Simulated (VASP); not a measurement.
Write the native input for VASP 6.6.1 that does the following.

* Task: single point
* Functional: PBE
* Potentials or basis: VASP PAW PBE potentials, release 64 (Hf_pv, C)
* Cutoff: 520 eV
* k mesh: 12 × 12 × 12
* Occupations: gaussian, width 0.1 eV
* Spin: no spin polarisation
* Dipole correction: no
* Further INCAR settings: ALGO = Normal; EDIFF = 1e-06; NBANDS = 27

The structure of Hf3C2 lies in POSCAR:

```
Hf3C2
1.0
    2.5386259366      1.4656763679      3.8735204080
   -2.5386259366      1.4656763679      3.8735204080
    0.0000000000     -2.9313527357      3.8735204081
Hf C
3 2
Direct
    0.6246244011      0.6246244011      0.6246244011
    0.3753755989      0.3753755989      0.3753755989
    0.0000000000      0.0000000000      0.0000000000
    0.2006780965      0.2006780965      0.2006780965
    0.7993219035      0.7993219035      0.7993219035
```

The cell was generated, and may not be a known phase.

The input as run:

INCAR

```
PREC = Accurate ; ENCUT = 520
EDIFF = 1E-6 ; ISMEAR = 0
SIGMA = 0.1 ; LREAL = F
LASPH = T ; NELM = 80
ALGO = Normal ; ISIF = 2
LWAVE = F ; LCHARG = T
GGA = PE ; LELF = T
LVHAR = T ; NBANDS = 27
```

KPOINTS

```
regular mesh
0
Gamma
  12 12 12
```

Potentials or basis: VASP PAW PBE potentials, release 64 (Hf_pv, C).

Launch:

```bash
$ cat potpaw_PBE.64/Hf_pv/POTCAR potpaw_PBE.64/C/POTCAR > POTCAR
$ mpirun -np 1 vasp_std > vasp.out
```

It gave:

* Pressure: -0.3 GPa
* Largest force: 0.043 eV/Å
* Band gap on the k mesh: zero (bands 19 and 20 overlap by 1.38 eV)

Caveat: spin-orbit coupling is left out, which moves the levels of the heavy elements.

Wall time 2.6 min on 1 thread of Intel(R) Xeon(R) 6975P-C (Granite Rapids), with other jobs on the host, peak memory 0.48 GiB.
